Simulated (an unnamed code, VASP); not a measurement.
**One calculation of TiO2, two programs**

Contents of INCAR:

```
SYSTEM = TiO2
PREC = Accurate ; ENCUT = 520
EDIFF = 1E-6 ; ISMEAR = 0
SIGMA = 0.05 ; LREAL = .False.
LASPH = .True. ; NELM = 150
ALGO = Normal ; ISIF = 2
LWAVE = .False. ; LCHARG = .False.
LMAXMIX = 4 ; LDAU = .True.
LDAUTYPE = 2 ; LDAUL = 2 -1
LDAUU = 4 0 ; LDAUJ = 0 0
LDAUPRINT = 1 ; GGA = PE
NBANDS = 33
```

The input KPOINTS:

```
regular mesh
0
Gamma
  6 6 6
  0 0 0
```

File POSCAR:

```
TiO2
1.0
    2.7418066933     -2.7418828846     -0.0204594682
    2.7418066933      2.7418828846     -0.0204594682
   -2.7046110895      0.0000000000      4.9872511229
Ti O
2 4
Direct
    0.1250069486      0.8749930514      0.2500000000
    0.8749930514      0.1250069486      0.7500000000
    0.3148847788      0.0649080541      0.6297792795
    0.6851152212      0.9350919459      0.3702207205
    0.9350919459      0.6851152212      0.8702207205
    0.0649080541      0.3148847788      0.1297792795
```

Input for the unnamed code:

```yaml
crystal:
  lattice:
    - [2.7418066933, -2.7418828846, -0.0204594682]
    - [2.7418066933, 2.7418828846, -0.0204594682]
    - [-2.7046110895, 0.0, 4.9872511229]
  atoms:
    - { symbol: Ti, position: [0.1250069486, 0.8749930514, 0.25] }
    - { symbol: Ti, position: [0.8749930514, 0.1250069486, 0.75] }
    - { symbol: O, position: [0.3148847788, 0.0649080541, 0.6297792795] }
    - { symbol: O, position: [0.6851152212, 0.9350919459, 0.3702207205] }
    - { symbol: O, position: [0.9350919459, 0.6851152212, 0.8702207205] }
    - { symbol: O, position: [0.0649080541, 0.3148847788, 0.1297792795] }
basis:
  ecutwfc: 520.0
kpoints:
  mp_grid: { grid: [6, 6, 6] }
hamiltonian:
  xc: pbe
  pseudopotentials: { kind: paw, paw: { folder: soft_1 } }
  hubbard: { sites: [{ species: Ti, l: d, u_eff: 4.0 }] }
scf:
  occupations: { method: gaussian, width: 0.05 }
output:
  forces: true
  stress: true
  eigenvalues: true
```

Alike in both runs: task single point; functional PBE; k mesh 6 × 6 × 6; occupations gaussian, width 0.05 eV; no spin polarisation; Hubbard terms Ti d U = 4.0 eV.

|  | VASP | unnamed code |
| --- | --- | --- |
| version | VASP 6.6.1 | unnamed code |
| potentials or method | VASP PAW PBE potentials, release 64 (Ti_sv, O) | scalar-relativistic, plane waves, PAW |
| plane-wave cutoff (eV) | 520 | 520 |
| valence electrons in the cell | 48 | 48 |

```tsv
	VASP	unnamed code	unnamed code less VASP
gap on the k mesh at the Fermi level (eV)	2.67	2.71	+0.036
least direct gap on the mesh (eV)	2.88	2.90	+0.016
pressure (GPa)	6.0	2.2	-3.82
traceless stress, the component that is largest in VASP (GPa)	16.64	15.20	-1.435
rms of the force components (eV/Å)	1.346	1.216	-0.1296
```

The programs project onto different local orbitals, so the same U acts differently, and such runs can settle in different states. Atom by atom the forces differ by 0.130 eV/Å (rms over components).

Run times:

|  | unnamed code | VASP |
| --- | --- | --- |
| wall time | 8 s | not given |
| run on | 4 threads | 1 core |
| processor | Arm Neoverse N1 | AMD EPYC 7R13 |
| launch command | `dft run input.yaml --threads 4 --pin off --max-ram 8192MiB --backend cpu --events-out ev --progress --plain --runs-dir out` | `mpirun -np 1 vasp_std > vasp.out` |

Each run was timed once on a shared host, so it is rough. A time includes anything else that the run computed. The unnamed code was a development build. These times show the scale of the cost.
